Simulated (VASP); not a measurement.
The system is Al2Si.

```xyz
3
Lattice="3.1949 0.0000 0.0000 0.0000 3.1949 0.0000 0.0000 0.0000 5.4381" Properties=species:S:1:pos:R:3 pbc="T T T"
Al    1.5975    1.5975    1.4288
Al    1.5975    1.5975    4.0093
Si    0.0000    0.0000    0.0000
```

The cell was generated, and may not be a known phase.

| Quantity | Value |
| --- | --- |
| Program | VASP 6.6.1 |
| Task | relaxation of cell and atoms |
| Functional | PBE |
| Potentials or basis | VASP PAW PBE potentials, release 64 (Al, Si) |
| Cutoff | 500 eV |
| k mesh | 14 × 14 × 8 |
| Occupations | gaussian, width 0.1 eV |
| Spin | no spin polarisation |

At the start: pressure 0.7 GPa; volume 18.50 Å³/atom.

Task: Where does the relaxation end?

Result: Over 10 steps the energy falls by 4.5 meV/atom and the volume is 18.97 Å³/atom (+2.5 %); space group P4/mmm (No. 123, to 0.1 Å) before and after.

The path:
| step | energy change (eV) | largest force (eV/Å) | pressure (GPa) | volume (Å³) |
| --- | --- | --- | --- | --- |
| 1 | 0.0000 | 0.1792 | 0.69 | 55.51 |
| 2 | -0.0040 | 0.1133 | 0.02 | 56.15 |
| 3 | -0.0045 | 0.0760 | -0.35 | 56.52 |
| 4 | -0.0079 | 0.0257 | -0.22 | 56.63 |
| 5 | -0.0109 | 0.1730 | 0.05 | 56.88 |
| 6 | -0.0112 | 0.0849 | -0.04 | 56.80 |
| 7 | -0.0113 | 0.1098 | -0.01 | 56.83 |
| 8 | -0.0132 | 0.0325 | 0.03 | 56.87 |
| 9 | -0.0133 | 0.0404 | 0.03 | 56.86 |
| 10 | -0.0134 | 0.0017 | -0.06 | 56.90 |

Final structure:
```
Al Si
1.0
     3.25885    0.00000    0.00000
     0.00000    3.25885    0.00000
     0.00000    0.00000    5.35749
Al Si
2 1
Direct
  0.50000 0.50000 0.25598
  0.50000 0.50000 0.74402
  0.00000 0.00000 0.00000
```

Cost: the PBE cell relaxation behind this (3 atoms in its input) took 4.2 min of wall time on one MPI rank of Intel Xeon 8259CL. Launch command: `mpirun -np 1 vasp_std > vasp.out`. The host was shared with other jobs.
